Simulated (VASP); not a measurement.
# ZnS (P1) in VASP: single point with r2SCAN

Aim: the single point of ZnS with r2SCAN.

Program: VASP 6.6.1. These are calculated values, not measurements. Logs are shortened: lines on timing, memory, paths and dates and some standing lists are left out, and cuts for length are marked.

## (1) The cell of the first run

The typed cell holds 8 atoms: a = 3.811 Å, b = 3.811 Å, c = 12.561 Å, α = 86.52°, β = 83.03°, γ = 60.00°.

## (2) Single point, r2SCAN (the part above a cut slid along it)

POSCAR

```
ZnS
1.0
   -3.8109987816      0.0000000000      0.0000000000
   -1.9054993908     -3.3004217586      0.0000000000
   -1.5243995126      0.0000000000     12.4680000000
Zn S
4 4
Direct
    0.0718333333      0.3333333333      0.6537500000
    0.2718333333      0.3333333333      0.1537500000
    0.3051666667      0.6666666667      0.9037500000
    0.5051666667      0.6666666667      0.4037500000
   -0.0051666667      0.3333333333      0.8462500000
    0.1948333333      0.3333333333      0.3462500000
    0.6281666667      0.6666666667      0.0962500000
    0.4281666667      0.6666666667      0.5962500000
```

INCAR.step1

```
SYSTEM = ZnS
PREC     = Accurate       ! precision mode
ENCUT    = 520            ! plane-wave cutoff, eV
ISMEAR   = 0              ! smearing method
SIGMA    = 0.05           ! smearing width, eV
LREAL    = .False.        ! projectors in reciprocal space
LASPH    = .True.         ! aspherical terms in the spheres
NELM     = 100            ! most SCF steps
NBANDS   = 46             ! bands
GGA      = PE             ! functional
ALGO     = Normal         ! electronic algorithm
EDIFF    = 1E-4           ! SCF threshold, eV
LWAVE    = .True.         ! write WAVECAR
LCHARG   = .False.        ! write CHGCAR
```

INCAR.step2

```
SYSTEM = ZnS
PREC     = Accurate       ! precision mode
ENCUT    = 520            ! plane-wave cutoff, eV
EDIFF    = 1E-6           ! SCF threshold, eV
ISMEAR   = 0              ! smearing method
SIGMA    = 0.05           ! smearing width, eV
LREAL    = .False.        ! projectors in reciprocal space
LASPH    = .True.         ! aspherical terms in the spheres
NELM     = 100            ! most SCF steps
ALGO     = Normal         ! electronic algorithm
ISIF     = 2              ! what is computed and relaxed
LWAVE    = .False.        ! write WAVECAR
LCHARG   = .False.        ! write CHGCAR
METAGGA  = R2SCAN         ! meta-GGA
LMIXTAU  = .True.       
NBANDS   = 46             ! bands
ISTART   = 1
```

KPOINTS

```
Automatic mesh
0
Gamma
  7 7 2
  0 0 0
```

Potentials or basis: VASP PAW PBE potentials, release 64 (Zn, S).

Launch:

```bash
cat potpaw_PBE.64/Zn/POTCAR potpaw_PBE.64/S/POTCAR > POTCAR
cp INCAR.step1 INCAR
mpirun -np 1 vasp_std > vasp.out
cp INCAR.step2 INCAR
mpirun -np 1 vasp_std > vasp.out
```

OUTCAR:

```text
SYSTEM = ZnS
   PREC = Accurate
   ENCUT = 520
   EDIFF = 1E-6
   ISMEAR = 0
   LREAL = .False.
   LASPH = .True.
   NELM = 100
   ISIF = 2
   METAGGA = R2SCAN
   ISTART = 1

 ion  position               nearest neighbor table
   1  0.072  0.333  0.654-   8 2.31   8 2.31   8 2.31   5 2.40
   2  0.272  0.333  0.154-   7 2.31   7 2.31   7 2.31   6 2.40
   3  0.305  0.667  0.904-   5 2.31   5 2.31   5 2.31   7 2.84
   4  0.505  0.667  0.404-   6 2.31   6 2.31   6 2.31   8 2.40
   5  0.995  0.333  0.846-   3 2.31   3 2.31   3 2.31   1 2.40
   6  0.195  0.333  0.346-   4 2.31   4 2.31   4 2.31   2 2.40
   7  0.628  0.667  0.096-   2 2.31   2 2.31   2 2.31   3 2.84
   8  0.428  0.667  0.596-   1 2.31   1 2.31   1 2.31   4 2.40

  LATTYP: Found a base centered monoclinic cell.
 ALAT       =     3.8109987816
 B/A-ratio  =     1.7320508075
 C/A-ratio  =     3.2959455912
 COS(beta)  =    -0.1213612267

  Lattice vectors:

 A1 = (   1.9054993908,  -3.3004217586,   0.0000000000)
 A2 = (   1.9054993908,   3.3004217586,   0.0000000000)
 A3 = (  -1.5243995126,   0.0000000000,  12.4680000000)

Analysis of symmetry for initial positions (statically):
=====================================================================
 Subroutine PRICEL returns:
 Original cell was already a primitive cell.

 Routine SETGRP: Setting up the symmetry group for a
 base centered monoclinic supercell.

 Subroutine GETGRP returns: Found  1 space group operations
 (whereof  1 operations were pure point group operations)
 out of a pool of  4 trial point group operations.

The static configuration has the point symmetry C_1 .

Analysis of symmetry for dynamics (positions and initial velocities):
=====================================================================
 Subroutine PRICEL returns:
 Original cell was already a primitive cell.

 Routine SETGRP: Setting up the symmetry group for a
 base centered monoclinic supercell.

 Subroutine GETGRP returns: Found  1 space group operations
 (whereof  1 operations were pure point group operations)
 out of a pool of  4 trial point group operations.

The dynamic configuration has the point symmetry C_1 .

 Subroutine INISYM returns: Found  1 space group operations
 (whereof  1 operations are pure point group operations),
 and found     1 'primitive' translations

----------------------------------------------------------------------------------------

                                     Primitive cell

  volume of cell :     156.8213

  direct lattice vectors                    reciprocal lattice vectors
    -3.810998782  0.000000000  0.000000000    -0.262398405  0.151495789 -0.032082130
    -1.905499391 -3.300421759  0.000000000     0.000000000 -0.302991579  0.000000000
    -1.524399513  0.000000000 12.468000000     0.000000000  0.000000000  0.080205326

  length of vectors
     3.810998782  3.810998782 12.560844632     0.304685346  0.302991579  0.080205326

  position of ions in fractional coordinates (direct lattice)
     0.071833333  0.333333333  0.653750000
     0.271833333  0.333333333  0.153750000
     0.305166667  0.666666667  0.903750000
     0.505166667  0.666666667  0.403750000
     0.994833333  0.333333333  0.846250000
     0.194833333  0.333333333  0.346250000
     0.628166667  0.666666667  0.096250000
     0.428166667  0.666666667  0.596250000

  ion indices of the primitive-cell ions
   primitive index   ion index
                 1           1
                 2           2
                 3           3
                 4           4
                 5           5
                 6           6
                 7           7
                 8           8

----------------------------------------------------------------------------------------

 KPOINTS: Automatic mesh

Automatic generation of k-mesh.
 Grid dimensions read from file:
 generate k-points for:    7    7    2

 Generating k-lattice:

  Cartesian coordinates                     Fractional coordinates (reciprocal lattice)
    -0.037485486  0.021642256 -0.004583161     0.142857143 -0.000000000  0.000000000
     0.000000000 -0.043284511  0.000000000     0.000000000  0.142857143  0.000000000
     0.000000000  0.000000000  0.040102663     0.000000000  0.000000000  0.500000000

  Length of vectors
     0.043526478  0.043284511  0.040102663

  Shift w.r.t. Gamma in fractional coordinates (k-lattice)
     0.000000000  0.000000000  0.000000000

 Subroutine IBZKPT returns following result:
 ===========================================

 Found     50 irreducible k-points:

 Following reciprocal coordinates:
            Coordinates               Weight
  0.000000  0.000000  0.000000      1.000000
  0.142857  0.000000  0.000000      2.000000
 -0.142857 -0.142857 -0.000000      2.000000
  0.285714 -0.000000  0.000000      2.000000
 -0.285714 -0.285714 -0.000000      2.000000
  0.428571  0.000000  0.000000      2.000000
[... 16 lines left out ...]
  0.142857  0.428571  0.000000      2.000000
  0.000000  0.428571  0.000000      2.000000
 [... further k-points ...]
   k-points           NKPTS =     50   k-points in BZ     NKDIM =     50   number of bands    NBANDS=     46
   number of dos      NEDOS =    301   number of ions     NIONS =      8
   total plane-waves  NPLWV =  75264
   dimension x,y,z NGX =    28 NGY =   28 NGZ =   96
   dimension x,y,z NGXF=    56 NGYF=   56 NGZF=  192
   ions per type =               4   4
   NGX,Y,Z   is equivalent  to a cutoff of  12.21, 12.21, 12.71 a.u.
   NGXF,Y,Z  is equivalent  to a cutoff of  24.43, 24.43, 25.41 a.u.
 SYSTEM =  ZnS
   PREC   = accura    normal or accurate (medium, high low for compatibility)
   ISTART =      1    job   : 0-new  1-cont  2-samecut
   ICHARG =      0    charge: 1-file 2-atom 10-const
   ISPIN  =      1    spin polarized calculation?
   LNONCOLLINEAR =      F non collinear calculations
   LSORBIT =      F    spin-orbit coupling
   LASPH  =      T    aspherical Exc in radial PAW
   ENCUT  =  520.0 eV  38.22 Ry    6.18 a.u.   7.09  7.09 23.35*2*pi/ulx,y,z
   NELM   =    100;   NELMIN=  2; NELMDL=  0     # of ELM steps
   EDIFF  = 0.1E-05   stopping-criterion for ELM
   LREAL  =      F    real-space projection
   EDIFFG = 0.1E-04   stopping-criterion for IOM
   NSW    =      0    number of steps for IOM
   IBRION =     -1    ionic relax: 0-MD 1-quasi-New 2-CG
   NFREE  =      0    steps in history (QN), initial steepest desc. (CG)
   ISIF   =      2    stress and relaxation
   ISYM   =      2    0-nonsym 1-usesym 2-fastsym
   POTIM  = 0.5000    time-step for ionic-motion
   TEBEG  =    0.0;   TEEND  =   0.0 temperature during run
   PSTRESS=    0.0 pullay stress
   NELECT =      72.0000    total number of electrons
   NUPDOWN=      -1.0000    fix difference up-down
   EMIN   =  10.00;   EMAX   =-10.00  energy-range for DOS
   EFERMI =   0.00;   METHOD = LEGACY
   ISMEAR =     0;   SIGMA  =   0.05  broadening in eV -4-tet -1-fermi 0-gaus
   EFERMI_NEDOS =   21; number of points for ismear=-14 and -15
   IALGO  =     38    algorithm
   IMIX   =      4    mixing-type and parameters
     AMIX     =   0.40;   BMIX     =  1.00
     AMIX_MAG =   1.60;   BMIX_MAG =  1.00
  volume/ion in A,a.u.               =      19.60       132.29
  Fermi-wavevector in a.u.,A,eV,Ry     =   1.262944  2.386617 21.701656  1.595027
  Thomas-Fermi vector in A             =   2.396326
   LORBIT       =      0    0 simple, 1 ext, 2 COOP (PROOUT), +10 PAW based schemes
   METAGGA = R2SCAN    functional components
   LHFCALC =     F    Hartree Fock is set to
   AEXX    =    0.0000 exact exchange contribution
   IVDW    =     0    specifies the selected vdW correction
   LEPSILON=     F    determine dielectric tensor
   LRPA    =     F    only Hartree local field effects (RPA)
 non-spin polarized calculation
 Gauss-broadening in eV      SIGMA  =   0.05
  energy-cutoff  :      520.00
  volume of cell :      156.82
 maximum number of plane-waves:      4250
   NGX = 15   NGY = 15   NGZ = 47

 number of electron      72.0000022 magnetization

 Free energy of the ion-electron system (eV)
  ---------------------------------------------------
  ext. energy  EPLUGINS =         0.00000000
  ---------------------------------------------------
  free energy    TOTEN  =       -74.74043927 eV

  energy without entropy =      -74.74043927  energy(sigma->0) =      -74.74043927

 E-fermi :   2.3496     XC(G=0): -10.3270

 val. band max:        2.1267461332   @ k =   0.0000   0.0000   0.0000
 cond. band min:       4.2990190531   @ k =   0.0000   0.0000   0.0000
 fundamental gap:      2.1722729200
 Fermi energy:         2.3495949457

 k-point     1 :       0.0000    0.0000    0.0000
  band No.  band energies     occupation
      1     -11.9351      2.00000
      2     -11.4630      2.00000
      3     -11.2078      2.00000
      4     -10.6887      2.00000
      5      -5.0484      2.00000
      6      -5.0353      2.00000
[... 38 lines left out ...]
     45       8.9845      0.00000
     46       9.0825      0.00000

 k-point     2 :       0.1429    0.0000    0.0000
  band No.  band energies     occupation
      1     -11.8003      2.00000
      2     -11.3504      2.00000
      3     -11.0835      2.00000
      4     -10.5968      2.00000
      5      -5.0426      2.00000
      6      -5.0004      2.00000
[... 38 lines left out ...]
     45       9.0156      0.00000
     46       9.3195      0.00000

 k-point     3 :      -0.1429   -0.1429   -0.0000
  band No.  band energies     occupation
      1     -11.8015      2.00000
      2     -11.3488      2.00000
      3     -11.0856      2.00000
      4     -10.5944      2.00000
      5      -5.0345      2.00000
      6      -5.0113      2.00000
[... 1018 lines left out ...]
     45       9.3813      0.00000
     46       9.7189      0.00000

 k-point    24 :       0.0000    0.4286    0.0000
  band No.  band energies     occupation
      1     -11.1561      2.00000
      2     -10.8088      2.00000
      3     -10.5548      2.00000
      4     -10.2040      2.00000
      5      -4.9425      2.00000
      6      -4.8600      2.00000
[... 38 lines left out ...]
     45       9.9643      0.00000
     46      10.2554      0.00000

 [... further k-points ...]

------------------------ aborting loop because EDIFF is reached ----------------------------------------

  FORCE on cell =-STRESS in cart. coord.  units (eV):
  Direction    XX          YY          ZZ          XY          YZ          ZX
  --------------------------------------------------------------------------------------
  -------------------------------------------------------------------------------------
  Total       -0.9816885      0.5839229     -0.0803939     -0.3944323     -0.8696722      1.4215558
  in kB      -10.0294987      5.9656948     -0.8213510     -4.0297491     -8.8850751     14.5234387
  external PRESSURE =      -1.6283849 kB  Pullay stress =       0.0000000 kB

 VOLUME and BASIS-vectors are now :
 -----------------------------------------------------------------------------
  energy-cutoff  :      520.00
  volume of cell :      156.82
      direct lattice vectors                 reciprocal lattice vectors
    -3.810998782  0.000000000  0.000000000    -0.262398405  0.151495789 -0.032082130
    -1.905499391 -3.300421759  0.000000000     0.000000000 -0.302991579  0.000000000
    -1.524399513  0.000000000 12.468000000     0.000000000  0.000000000  0.080205326

 POSITION                                       TOTAL-FORCE (eV/Angst)
 -----------------------------------------------------------------------------------
     -1.90550     -1.10014      8.15096        -0.014851      0.019539      0.168427
     -1.90550     -1.10014      1.91696        -0.033151      0.143278      0.403920
     -3.81100     -2.20028     11.26796        -0.295459     -0.059048      0.215701
     -3.81100     -2.20028      5.03396        -0.000900      0.010166      0.138992
     -5.71650     -1.10014     10.55104        -0.159867      0.251059     -0.246211
     -1.90550     -1.10014      4.31704         0.023661     -0.022959     -0.129775
     -3.81100     -2.20028      1.20004         0.482626     -0.361025     -0.378898
     -3.81100     -2.20028      7.43404        -0.002060      0.018989     -0.172157
 -----------------------------------------------------------------------------------
    total drift:                               -0.008838     -0.015047     -0.006729

  FREE ENERGIE OF THE ION-ELECTRON SYSTEM (eV)
  ---------------------------------------------------
  free  energy   TOTEN  =       -74.7404392699 eV

  energy  without entropy=      -74.7404392699  energy(sigma->0) =      -74.74043927
```

Wall time 8.9 min (1 thread of Intel Xeon 6975P-C (Granite Rapids), shared host); peak memory 0.45 GiB.

Results:

| Property | Result |
| --- | --- |
| Free energy | -74.7404 eV |
| Pressure | -0.2 GPa |
| Largest force | 0.712 eV/Å |
| Band gap on the k mesh | 2.17 eV |

Forces on the atoms (eV/Å):
```
Zn  -0.015  0.020  0.168
Zn  -0.033  0.143  0.404
Zn  -0.295 -0.059  0.216
Zn  -0.001  0.010  0.139
S   -0.160  0.251 -0.246
S    0.024 -0.023 -0.130
S    0.483 -0.361 -0.379
S   -0.002  0.019 -0.172
```

Caveat: the cell differs from its parent crystal (the part above a cut slid along it); the PAW data sets were made with another functional, which shifts forces and pressure a little.
